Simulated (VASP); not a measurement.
The system is Cu2Sn.

```
Cu Sn
1.0
     3.75816    0.00000    0.00000
    -1.87908    3.25466    0.00000
     0.00000    0.00000    9.59844
Cu Sn
4 2
Direct
  0.33333 0.66667 0.43207
  0.66667 0.33333 0.31098
  0.33333 0.66667 0.68902
  0.66667 0.33333 0.56793
  0.00000 0.00000 0.84350
  0.00000 0.00000 0.15650
```

* Program: VASP 6.6.1
* Task: relaxation of cell and atoms
* Functional: PBE
* Potentials or basis: VASP PAW PBE potentials, release 64 (Cu, Sn_d)
* Cutoff: 600 eV
* k mesh: 12 × 12 × 4
* Occupations: gaussian, width 0.1 eV
* Spin: no spin polarisation

At the start: pressure 0.3 GPa; volume 19.57 Å³/atom.

Question: How do energy, volume and symmetry change on relaxing?

Answer: Over 39 steps the energy falls by 3.0 meV/atom and the volume is 19.73 Å³/atom (+0.8 %); space group P-3m1 (No. 164, to 0.1 Å) before and after.

The path:
```tsv
step	energy change (eV)	largest force (eV/Å)	pressure (GPa)	volume (Å³)
1	0.0000	0.1138	0.32	117.40
2	-0.0032	0.0714	-0.21	118.07
3	-0.0043	0.0684	-0.48	118.62
4	-0.0072	0.0501	-0.36	118.44
5	-0.0125	0.0676	0.06	117.91
6	-0.0132	0.0763	0.26	117.65
7	-0.0150	0.0636	0.11	117.96
8	-0.0159	0.0577	-0.05	118.27
9	-0.0154	0.0869	-0.33	118.89
10	-0.0161	0.0538	-0.16	118.48
11	-0.0172	0.0423	-0.02	118.32
12	-0.0175	0.0363	-0.04	118.22
13	-0.0175	0.0238	0.22	118.03
14	-0.0176	0.0331	0.23	118.15
15	-0.0177	0.0359	-0.14	118.72
16	-0.0178	0.0259	0.00	118.41
17	-0.0178	0.0239	-0.03	118.47
18	-0.0178	0.0264	0.01	118.44
19	-0.0178	0.0233	-0.02	118.46
20	-0.0178	0.0253	0.03	118.45
21	-0.0179	0.0142	-0.11	118.49
22	-0.0180	0.0133	-0.08	118.50
23	-0.0180	0.0104	0.03	118.52
24	-0.0180	0.0103	-0.10	118.55
25	-0.0180	0.0112	0.01	118.54
26	-0.0180	0.0096	-0.08	118.54
27	-0.0180	0.0112	-0.04	118.42
28	-0.0180	0.0132	0.04	118.37
29	-0.0180	0.0107	0.03	118.40
30	-0.0180	0.0104	0.03	118.41
31	-0.0180	0.0104	0.04	118.42
32	-0.0180	0.0105	-0.12	118.42
33	-0.0179	0.0111	0.07	118.18
34	-0.0180	0.0117	0.17	118.25
35	-0.0180	0.0122	0.09	118.34
36	-0.0180	0.0157	0.03	118.37
37	-0.0180	0.0127	0.04	118.38
38	-0.0180	0.0151	0.02	118.40
39	-0.0180	0.0025	0.03	118.38
```

Final structure:
```
CELL_PARAMETERS angstrom
3.83639 0.00000 0.00000
-1.91819 3.32241 0.00000
0.00000 0.00000 9.28796
ATOMIC_POSITIONS crystal
Cu 0.33333 0.66667 0.42602
Cu 0.66667 0.33333 0.30921
Cu 0.33333 0.66667 0.69079
Cu 0.66667 0.33333 0.57398
Sn 0.00000 0.00000 0.83843
Sn 0.00000 0.00000 0.16157
```

The PBE cell relaxation behind this (6 atoms in its input) took 86 min of wall time on one MPI rank of Intel Xeon 6975P-C (Granite Rapids). Launch command: `mpirun -np 1 vasp_std > vasp.out`. The host was shared with other jobs, which can slow a run.
